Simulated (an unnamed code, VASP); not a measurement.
**PbO: VASP beside the unnamed code**

Contents of INCAR:

```
SYSTEM = PbO
ALGO     = Normal         ! electronic algorithm
EDIFF    = 1E-6           ! SCF threshold, eV
ENCUT    = 520            ! plane-wave cutoff, eV
GGA      = PE             ! functional
ISIF     = 2              ! what is computed and relaxed
ISMEAR   = 0              ! smearing method
LASPH    = .True.         ! aspherical terms in the spheres
LCHARG   = .False.        ! write CHGCAR
LREAL    = .False.        ! projectors in reciprocal space
LWAVE    = .False.        ! write WAVECAR
NBANDS   = 17             ! bands
NELM     = 80             ! most SCF steps
PREC     = Accurate       ! precision mode
SIGMA    = 0.01           ! smearing width, eV
```

The input KPOINTS:

```
k-points
0
Gamma
  6 6 6
  0 0 0
```

File POSCAR:

```
PbO
1.0
    3.1793716484      0.0000000000      0.0000000000
    0.0000000000      3.1793716484      0.0000000000
    0.0000000000      0.0000000000      3.1793716484
Pb O
1 1
Direct
    0.0000000000      0.0000000000      0.0000000000
    0.5000000000      0.5000000000      0.5000000000
```

Input for the unnamed code:

```yaml
crystal:
  lattice:
    - [3.1793716484, 0.0, 0.0]
    - [0.0, 3.1793716484, 0.0]
    - [0.0, 0.0, 3.1793716484]
  atoms:
    - { symbol: Pb, position: [0.0, 0.0, 0.0] }
    - { symbol: O, position: [0.5, 0.5, 0.5] }
kpoints:
  mp_grid: { grid: [6, 6, 6] }
hamiltonian:
  xc: pbe
scf:
  occupations: { method: fixed }
  n_extra_bands: 4
output:
  forces: true
  stress: true
  eigenvalues: true
```

Alike in both runs: task single point; functional PBE; k mesh 6 × 6 × 6; no spin polarisation.

|  | VASP | unnamed code |
| --- | --- | --- |
| version | VASP 6.6.1 | unnamed code |
| potentials or method | VASP PAW PBE potentials, release 64 (Pb_d, O) | plane waves, PAW |
| plane-wave cutoff (eV) | 520 | 420 |
| occupations | gaussian, width 0.01 eV | fixed |
| valence electrons in the cell | 20 | 20 |

The unnamed code gave:

| Item | Value |
| --- | --- |
| gap on the k mesh at the Fermi level (eV) | 0.65 |
| pressure (GPa) | 3.3 |

Question: Estimate VASP's values.

Answer: gap on the k mesh at the Fermi level (eV): 0.64; pressure (GPa): 3.2.

Spin-orbit coupling is off throughout.

Run times:

- unnamed code: 0.34 s of wall time on 4 threads of an Arm Neoverse V1, started by `dft run input.yaml --threads 4 --pin off --max-ram 3686MiB --backend cpu --events-out ev --progress --plain --runs-dir out`.

Each run was timed once on a shared host, so it is rough. A time includes anything else that the run computed. The unnamed code was a development build. These times show the scale of the cost.
